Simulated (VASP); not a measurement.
# AlN (P6_3mc) in VASP: further runs, part 2 of 2

VASP 6.6.1.

## 3. Single point, PBEsol (strained cell)

The input, INCAR:

```
ALGO = Normal
EDIFF = 1E-6
ENCUT = 600
GGA = PS
GGA_COMPAT = F
ISIF = 2
ISMEAR = 0
LASPH = T
LCHARG = F
LREAL = F
LWAVE = F
NBANDS = 16
NELM = 120
PREC = Accurate
SIGMA = 0.02
```

The input, KPOINTS:

```
k-points
0
Gamma
  9 9 4
```

The input, POSCAR:

```
AlN
1.0
    3.1449155735      0.0000000000      0.0000000000
   -1.5724577868      2.7235767794      0.0000000000
    0.0000000000      0.0000000000      4.9512681128
Al N
2 2
Direct
    0.3333333333      0.6666666667     -0.0015228354
    0.6666666667      0.3333333333      0.4984771646
    0.3333333333      0.6666666667      0.3835228354
    0.6666666667      0.3333333333      0.8835228354
```

Potentials or basis: VASP PAW PBE potentials, release 64 (Al, N).

Started as:

```sh
$ cat potpaw_PBE.64/Al/POTCAR potpaw_PBE.64/N/POTCAR > POTCAR
$ mpirun -np 1 vasp_std > vasp.out
```

OUTCAR:

```text
EDIFF = 1E-6
   ENCUT = 600
   GGA = PS
   ISIF = 2
   ISMEAR = 0
   LASPH = T
   LREAL = F
   NELM = 120
   PREC = Accurate

 ion  position               nearest neighbor table
   1  0.333  0.667  0.998-   4 1.90   4 1.90   4 1.90   3 1.91   2 3.07   2 3.07   2 3.07   2 3.07
                             2 3.07   2 3.07
   2  0.667  0.333  0.498-   3 1.90   3 1.90   3 1.90   4 1.91   1 3.07   1 3.07   1 3.07   1 3.07
                             1 3.07   1 3.07
[... 661 lines left out ...]
  FORCE on cell =-STRESS in cart. coord.  units (eV):
  Direction    XX          YY          ZZ          XY          YZ          ZX
  --------------------------------------------------------------------------------------
  -------------------------------------------------------------------------------------
  Total       -1.1988539     -1.1988539     -0.0265565      0.0000000     -0.0000000      0.0000000
  in kB      -45.2909859    -45.2909859     -1.0032662      0.0000000     -0.0000000      0.0000000
  external PRESSURE =     -30.5284126 kB  Pullay stress =       0.0000000 kB

 VOLUME and BASIS-vectors are now :
 -----------------------------------------------------------------------------
  energy-cutoff  :      600.00
  volume of cell :       42.41
      direct lattice vectors                 reciprocal lattice vectors
     3.144915574  0.000000000  0.000000000     0.317973560  0.183582120  0.000000000
    -1.572457787  2.723576779  0.000000000     0.000000000  0.367164241  0.000000000
     0.000000000  0.000000000  4.951268113     0.000000000  0.000000000  0.201968461

 POSITION                                       TOTAL-FORCE (eV/Angst)
 -----------------------------------------------------------------------------------
     -0.00000      1.81572      4.94373         0.000000     -0.000000     -0.001762
      1.57246      0.90786      2.46809        -0.000000      0.000000     -0.001762
     -0.00000      1.81572      1.89892        -0.000000     -0.000000      0.001762
      1.57246      0.90786      4.37456         0.000000      0.000000      0.001762
 -----------------------------------------------------------------------------------
    total drift:                               -0.000000      0.000000     -0.000180

  FREE ENERGIE OF THE ION-ELECTRON SYSTEM (eV)
  ---------------------------------------------------
  free  energy   TOTEN  =       -31.3043781312 eV

  energy  without entropy=      -31.3043781312  energy(sigma->0) =      -31.30437813
```

OSZICAR:

```text
N       E                     dE             d eps       ncg     rms          rms(c)
DAV:   1     0.466677558622E+02    0.46668E+02   -0.79574E+03  1152   0.100E+03
DAV:   2    -0.316633512028E+02   -0.78331E+02   -0.71332E+02  1600   0.209E+02
DAV:   3    -0.356694567147E+02   -0.40061E+01   -0.39923E+01  1464   0.487E+01
DAV:   4    -0.356948725495E+02   -0.25416E-01   -0.25413E-01  1432   0.423E+00
DAV:   5    -0.356951969132E+02   -0.32436E-03   -0.32436E-03  1496   0.470E-01    0.116E+01
DAV:   6    -0.313501084680E+02    0.43451E+01   -0.94941E+00  1448   0.233E+01    0.410E+00
DAV:   7    -0.313419056136E+02    0.82029E-02   -0.64252E-01  1224   0.563E+00    0.285E+00
DAV:   8    -0.313092549591E+02    0.32651E-01   -0.75123E-02  1312   0.247E+00    0.613E-01
DAV:   9    -0.313040856673E+02    0.51693E-02   -0.12936E-02  1528   0.891E-01    0.252E-01
DAV:  10    -0.313044693614E+02   -0.38369E-03   -0.15795E-03  1280   0.261E-01    0.160E-01
DAV:  11    -0.313043786079E+02    0.90754E-04   -0.14755E-04  1408   0.933E-02    0.340E-02
DAV:  12    -0.313043781312E+02    0.47671E-06   -0.66804E-06  1344   0.219E-02
   1 F= -.31304378E+02 E0= -.31304378E+02  d E =-.809816E-18
```

stdout:

```text
POSCAR found type information on POSCAR AlN
 POSCAR found :  2 types and       4 ions
 scaLAPACK will be used
 -----------------------------------------------------------------------------
|                                                                             |
|                                                                             |
|     You enforced a specific xc type in the INCAR file but a different       |
|     I HOPE YOU KNOW WHAT YOU ARE DOING!                                     |
|                                                                             |
 -----------------------------------------------------------------------------

 LDA part: xc-table for (Slater+PW92), standard interpolation
 POSCAR, INCAR and KPOINTS ok, starting setup
 FFT: planning ... GRIDC
 FFT: planning ... GRID_SOFT
 FFT: planning ... GRID
 WAVECAR not read
 entering main loop
```

Wall time 33 s (1 thread of Intel Xeon 8259CL, shared host); peak memory 0.18 GiB.

Results:

- Free energy: -31.3044 eV
- Pressure: -3.1 GPa
- Band gap on the k mesh: 3.91 eV

Stress tensor (GPa, compression positive):
```
-4.53  0.00  0.00
 0.00 -4.53  0.00
 0.00  0.00 -0.10
```

Levels at points of the mesh, in eV from the valence-band top:
| k point | band 6 | band 7 | band 8 | band 9 | band 10 | band 11 |
| --- | --- | --- | --- | --- | --- | --- |
| (0.00, 0.00, 0.00) | -0.36 | -0.36 | 0.00 | 3.91 | 6.19 | 10.40 |
| (0.00, 0.00, 0.50) | -0.72 | -0.72 | -0.72 | 6.11 | 6.11 | 10.06 |

Caveat: the cell differs from its parent crystal (strained cell); the cell stands under tension; the PAW data sets were made with another functional, which shifts forces and pressure a little.

## 4. Single point, PBEsol (strained cell)

The input, INCAR:

```
SYSTEM = AlN
PREC     = Accurate       ! precision mode
ENCUT    = 600            ! plane-wave cutoff, eV
EDIFF    = 1E-6           ! SCF threshold, eV
ISMEAR   = 0              ! smearing method
SIGMA    = 0.02           ! smearing width, eV
LREAL    = .False.        ! projectors in reciprocal space
LASPH    = .True.         ! aspherical terms in the spheres
NELM     = 120            ! most SCF steps
ALGO     = Normal         ! electronic algorithm
ISIF     = 2              ! what is computed and relaxed
LWAVE    = .False.        ! write WAVECAR
LCHARG   = .True.         ! write CHGCAR
GGA      = PS             ! functional
LELF     = .True.         ! ELF
LVHAR    = .True.       
NBANDS   = 16             ! bands
GGA_COMPAT= .False.
```

The input, KPOINTS:

```
Automatic mesh
0
Gamma
  9 9 4
  0 0 0
```

The input, POSCAR:

```
AlN
1.0
    3.1449155735      0.0000000000      0.0000000000
   -1.5724577868      2.7235767794      0.0000000000
    0.0000000000      0.0000000000      4.9525117870
Al N
2 2
Direct
    0.3333333333      0.6666666667     -0.0014959011
    0.6666666667      0.3333333333      0.4985040989
    0.3333333333      0.6666666667      0.3834959011
    0.6666666667      0.3333333333      0.8834959011
```

Started as:

```sh
$ cat potpaw_PBE.64/Al/POTCAR potpaw_PBE.64/N/POTCAR > POTCAR
$ mpirun -np 1 vasp_std > vasp.out
```

Wall time 37 s (1 thread of Intel Xeon 8259CL, shared host); peak memory 0.18 GiB.

It converged, with:

```yaml
Free_energy: -31.3044 eV
Pressure: -3.1 GPa
Band_gap_on_the_k_mesh: 3.91 eV
```

Stress tensor (GPa, compression positive):
```
-4.55  0.00  0.00
 0.00 -4.55  0.00
 0.00  0.00 -0.18
```

Levels at points of the mesh, in eV from the valence-band top:
```csv
k point,band 4,band 5,band 6,band 7,band 8,band 9,band 10,band 11,band 12,band 13
"(0.00, 0.00, 0.00)",-1.05,-1.05,-0.35,-0.35,0.00,3.91,6.19,10.40,10.67,10.67
"(0.00, 0.00, 0.50)",-3.35,-0.71,-0.71,-0.71,-0.71,6.11,6.11,10.06,10.06,10.99
```

Caveat: the cell differs from its parent crystal (strained cell); the cell stands under tension; the PAW data sets were made with another functional, which shifts forces and pressure a little.

## 5. Overview

```tsv
cell	gap on the mesh (eV)	pressure (GPa)
a = 3.145, b = 3.145, c = 4.954 Å, angles 90.0, 90.0, 120.0°, 4 atoms	3.90	-3.1
a = 3.145, b = 3.145, c = 4.951 Å, angles 90.0, 90.0, 120.0°, 4 atoms	3.91	-3.1
a = 3.145, b = 3.145, c = 4.953 Å, angles 90.0, 90.0, 120.0°, 4 atoms	3.91	-3.1
```

Alike in all rows: task single point; level PBEsol; potentials or basis VASP PAW PBE potentials, release 64 (Al, N); no spin polarisation; k mesh 9 × 9 × 4; cutoff (eV) 600; smearing gaussian 0.02 eV.

Caveats: the cell stands under tension; the PAW data sets were made with another functional, which shifts forces and pressure a little.

Absolute energies hang on the potentials; compare differences alone.
